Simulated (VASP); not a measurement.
# BeH2 (P6_422) in VASP: further runs, part 2 of 2

VASP 6.6.1. The steps go on from the part before.

**3. Single point, PBE**

The input, INCAR:

```
ALGO = Normal
EDIFF = 1E-6
ENCUT = 600
GGA = PE
GGA_COMPAT = F
ISIF = 2
ISMEAR = 0
LASPH = T
LCHARG = F
LREAL = F
LWAVE = F
NBANDS = 16
NELM = 120
PREC = Accurate
SIGMA = 0.01
```

The input, KPOINTS:

```
k-points
0
Gamma
  6 6 6
```

The input, POSCAR:

```
BeH2
1.0
    4.3794942434      0.0000000289      0.0000000000
   -2.1897471467      3.7927532560      0.0000000000
    0.0000000000      0.0000000000      4.7204723744
Be H
3 6
Direct
    0.0000000000      0.5000000000      0.3333333333
    0.5000000000      0.5000000000      0.6666666667
    0.5000000000      0.0000000000      0.0000000000
    0.8075705935      0.6151411871      0.5000000000
    0.1924294065      0.3848588129      0.5000000000
    0.8075705935      0.1924294065      0.1666666667
    0.1924294065      0.8075705935      0.1666666667
    0.3848588129      0.1924294065      0.8333333333
    0.6151411871      0.8075705935      0.8333333333
```

Potentials or basis: VASP PAW PBE potentials, release 64 (Be, H).

On the command line:

```console
$ cat potpaw_PBE.64/Be/POTCAR potpaw_PBE.64/H/POTCAR > POTCAR
$ mpirun -np 1 vasp_std > vasp.out
```

OUTCAR:

```text
EDIFF = 1E-6
   ENCUT = 600
   GGA = PE
   ISIF = 2
   ISMEAR = 0
   LASPH = T
   LREAL = F
   NELM = 120
   PREC = Accurate

 ion  position               nearest neighbor table
   1  0.000  0.500  0.333-   6 1.42   7 1.42   4 1.42   5 1.42
   2  0.500  0.500  0.667-   8 1.42   9 1.42   4 1.42   5 1.42
   3  0.500  0.000  0.000-   6 1.42   7 1.42   8 1.42   9 1.42
   4  0.808  0.615  0.500-   2 1.42   1 1.42
   5  0.192  0.385  0.500-   2 1.42   1 1.42
   6  0.808  0.192  0.167-   1 1.42   3 1.42
   7  0.192  0.808  0.167-   1 1.42   3 1.42
   8  0.385  0.192  0.833-   2 1.42   3 1.42
   9  0.615  0.808  0.833-   2 1.42   3 1.42

  LATTYP: Found a hexagonal cell.
 ALAT       =     4.3794942434
 C/A-ratio  =     1.0778578786

  Lattice vectors:

 A1 = (   4.3794942434,   0.0000000289,   0.0000000000)
 A2 = (  -2.1897471467,   3.7927532560,   0.0000000000)
 A3 = (   0.0000000000,   0.0000000000,   4.7204723744)

Analysis of symmetry for initial positions (statically):
=====================================================================
 Subroutine PRICEL returns:
 Original cell was already a primitive cell.

 Routine SETGRP: Setting up the symmetry group for a
 hexagonal supercell.

 Subroutine GETGRP returns: Found 12 space group operations
 (whereof  4 operations were pure point group operations)
 out of a pool of 24 trial point group operations.

The static configuration has the point symmetry D_2 .
 The point group associated with its full space group is D_6 .

Analysis of symmetry for dynamics (positions and initial velocities):
=====================================================================
 Subroutine PRICEL returns:
 Original cell was already a primitive cell.

 Routine SETGRP: Setting up the symmetry group for a
 hexagonal supercell.

 Subroutine GETGRP returns: Found 12 space group operations
 (whereof  4 operations were pure point group operations)
 out of a pool of 24 trial point group operations.

The dynamic configuration has the point symmetry D_2 .
 The point group associated with its full space group is D_6 .

 Subroutine INISYM returns: Found 12 space group operations
 (whereof  4 operations are pure point group operations),
 and found     1 'primitive' translations

----------------------------------------------------------------------------------------

                                     Primitive cell

  volume of cell :      78.4087

  direct lattice vectors                    reciprocal lattice vectors
     4.379494243  0.000000029  0.000000000     0.228336867  0.131830354  0.000000000
    -2.189747147  3.792753256  0.000000000    -0.000000002  0.263660705  0.000000000
     0.000000000  0.000000000  4.720472374     0.000000000  0.000000000  0.211843206

  length of vectors
     4.379494243  4.379494243  4.720472374     0.263660705  0.263660705  0.211843206

  position of ions in fractional coordinates (direct lattice)
     0.000000000  0.500000000  0.333333333
     0.500000000  0.500000000  0.666666667
     0.500000000  0.000000000  0.000000000
     0.807570594  0.615141187  0.500000000
     0.192429406  0.384858813  0.500000000
     0.807570594  0.192429406  0.166666667
     0.192429406  0.807570594  0.166666667
     0.384858813  0.192429406  0.833333333
     0.615141187  0.807570594  0.833333333
[... 67 lines left out ...]
   number of dos      NEDOS =    301   number of ions     NIONS =      9
   total plane-waves  NPLWV =  51840
   dimension x,y,z NGX =    36 NGY =   36 NGZ =   40
   dimension x,y,z NGXF=    72 NGYF=   72 NGZF=   80
   ions per type =               3   6
   NGX,Y,Z   is equivalent  to a cutoff of  13.67, 13.67, 14.09 a.u.
   NGXF,Y,Z  is equivalent  to a cutoff of  27.33, 27.33, 28.17 a.u.
 SYSTEM =  unknown system
   PREC   = accura    normal or accurate (medium, high low for compatibility)
   ISTART =      0    job   : 0-new  1-cont  2-samecut
   ICHARG =      2    charge: 1-file 2-atom 10-const
   ISPIN  =      1    spin polarized calculation?
   LNONCOLLINEAR =      F non collinear calculations
   LSORBIT =      F    spin-orbit coupling
   LASPH  =      T    aspherical Exc in radial PAW
   ENCUT  =  600.0 eV  44.10 Ry    6.64 a.u.   8.75  8.75  9.43*2*pi/ulx,y,z
   NELM   =    120;   NELMIN=  2; NELMDL= -5     # of ELM steps
   EDIFF  = 0.1E-05   stopping-criterion for ELM
   LREAL  =      F    real-space projection
   EDIFFG = 0.1E-04   stopping-criterion for IOM
   NSW    =      0    number of steps for IOM
   IBRION =     -1    ionic relax: 0-MD 1-quasi-New 2-CG
   NFREE  =      0    steps in history (QN), initial steepest desc. (CG)
   ISIF   =      2    stress and relaxation
   ISYM   =      2    0-nonsym 1-usesym 2-fastsym
   POTIM  = 0.5000    time-step for ionic-motion
   TEBEG  =    0.0;   TEEND  =   0.0 temperature during run
   PSTRESS=    0.0 pullay stress
   NELECT =      12.0000    total number of electrons
   NUPDOWN=      -1.0000    fix difference up-down
   EMIN   =  10.00;   EMAX   =-10.00  energy-range for DOS
   EFERMI =   0.00;   METHOD = LEGACY
   ISMEAR =     0;   SIGMA  =   0.01  broadening in eV -4-tet -1-fermi 0-gaus
   EFERMI_NEDOS =   21; number of points for ismear=-14 and -15
   IALGO  =     38    algorithm
   IMIX   =      4    mixing-type and parameters
     AMIX     =   0.40;   BMIX     =  1.00
     AMIX_MAG =   1.60;   BMIX_MAG =  1.00
  volume/ion in A,a.u.               =       8.71        58.79
  Fermi-wavevector in a.u.,A,eV,Ry     =   0.875684  1.654802 10.433245  0.766822
  Thomas-Fermi vector in A             =   1.995389
   LORBIT       =      0    0 simple, 1 ext, 2 COOP (PROOUT), +10 PAW based schemes
   GGA     = PE    functional components
   LHFCALC =     F    Hartree Fock is set to
   AEXX    =    0.0000 exact exchange contribution
   IVDW    =     0    specifies the selected vdW correction
   LEPSILON=     F    determine dielectric tensor
   LRPA    =     F    only Hartree local field effects (RPA)
 non-spin polarized calculation
 Gauss-broadening in eV      SIGMA  =   0.01
  energy-cutoff  :      600.00
  volume of cell :       78.41
 maximum number of plane-waves:      2658
 NGX is ok and might be reduce to    36
   NGX = 17   NGY = 17   NGZ = 19

 number of electron      11.9999999 magnetization

 Free energy of the ion-electron system (eV)
  ---------------------------------------------------
  ext. energy  EPLUGINS =         0.00000000
  ---------------------------------------------------
  free energy    TOTEN  =       -31.78933802 eV

  energy without entropy =      -31.78933802  energy(sigma->0) =      -31.78933802

 E-fermi :  -2.6854     XC(G=0):  -7.6416

 val. band max:       -2.7254867621   @ k =   0.0000   0.0000   0.5000
 cond. band min:       3.2729551565   @ k =   0.5000   0.0000   0.5000
 fundamental gap:      5.9984419187
 Fermi energy:        -2.6854091951

 k-point     1 :       0.0000    0.0000    0.0000
  band No.  band energies     occupation
      1      -8.6806      2.00000
      2      -4.5874      2.00000
      3      -4.5874      2.00000
      4      -3.5395      2.00000
      5      -3.5395      2.00000
      6      -3.0570      2.00000
[... 433 lines left out ...]
      3      -4.5018      2.00000
      4      -4.4137      2.00000
      5      -3.3920      2.00000
      6      -3.2252      2.00000
[... 8 lines left out ...]
     15      10.7904      0.00000
     16      11.3248      0.00000

 [... further k-points ...]

------------------------ aborting loop because EDIFF is reached ----------------------------------------

  FORCE on cell =-STRESS in cart. coord.  units (eV):
  Direction    XX          YY          ZZ          XY          YZ          ZX
  --------------------------------------------------------------------------------------
  -------------------------------------------------------------------------------------
  Total        0.0311799      0.0311799      0.0251202      0.0000000      0.0000000      0.0000000
  in kB        0.6371208      0.6371208      0.5132988      0.0000000      0.0000000      0.0000000
  external PRESSURE =       0.5958468 kB  Pullay stress =       0.0000000 kB

 VOLUME and BASIS-vectors are now :
 -----------------------------------------------------------------------------
  energy-cutoff  :      600.00
  volume of cell :       78.41
      direct lattice vectors                 reciprocal lattice vectors
     4.379494243  0.000000029  0.000000000     0.228336867  0.131830354  0.000000000
    -2.189747147  3.792753256  0.000000000    -0.000000002  0.263660705  0.000000000
     0.000000000  0.000000000  4.720472374     0.000000000  0.000000000  0.211843206

 POSITION                                       TOTAL-FORCE (eV/Angst)
 -----------------------------------------------------------------------------------
     -1.09487      1.89638      1.57349         0.000000     -0.000000      0.000000
      1.09487      1.89638      3.14698         0.000000     -0.000000     -0.000000
      2.18975      0.00000      0.00000         0.000000     -0.000000      0.000000
      2.18975      2.33308      2.36024        -0.000000      0.005361      0.000000
     -0.00000      1.45967      2.36024         0.000000     -0.005361      0.000000
      3.11538      0.72984      0.78675         0.004643     -0.002681      0.000000
     -0.92563      3.06292      0.78675        -0.004643      0.002681      0.000000
      1.26412      0.72984      3.93373        -0.004643     -0.002681     -0.000000
      0.92563      3.06292      3.93373         0.004643      0.002681      0.000000
 -----------------------------------------------------------------------------------
    total drift:                               -0.000000     -0.000000      0.000000

  FREE ENERGIE OF THE ION-ELECTRON SYSTEM (eV)
  ---------------------------------------------------
  free  energy   TOTEN  =       -31.7893380231 eV

  energy  without entropy=      -31.7893380231  energy(sigma->0) =      -31.78933802
```

It used 42 s of CPU time on 1 thread of Intel Xeon 8481C, on a shared host.

What came out:

* Free energy: -31.7893 eV
* Pressure: 0.1 GPa
* Largest force: 0.005 eV/Å
* Band gap on the k mesh: 6.00 eV (least direct gap 6.60 eV)

Forces in eV/Å, atoms in the order of the input:
```
Be   0.000  0.000  0.000
Be   0.000  0.000  0.000
Be   0.000  0.000  0.000
H    0.000  0.005  0.000
H    0.000 -0.005  0.000
H    0.005 -0.003  0.000
H   -0.005  0.003  0.000
H   -0.005 -0.003  0.000
H    0.005  0.003  0.000
```
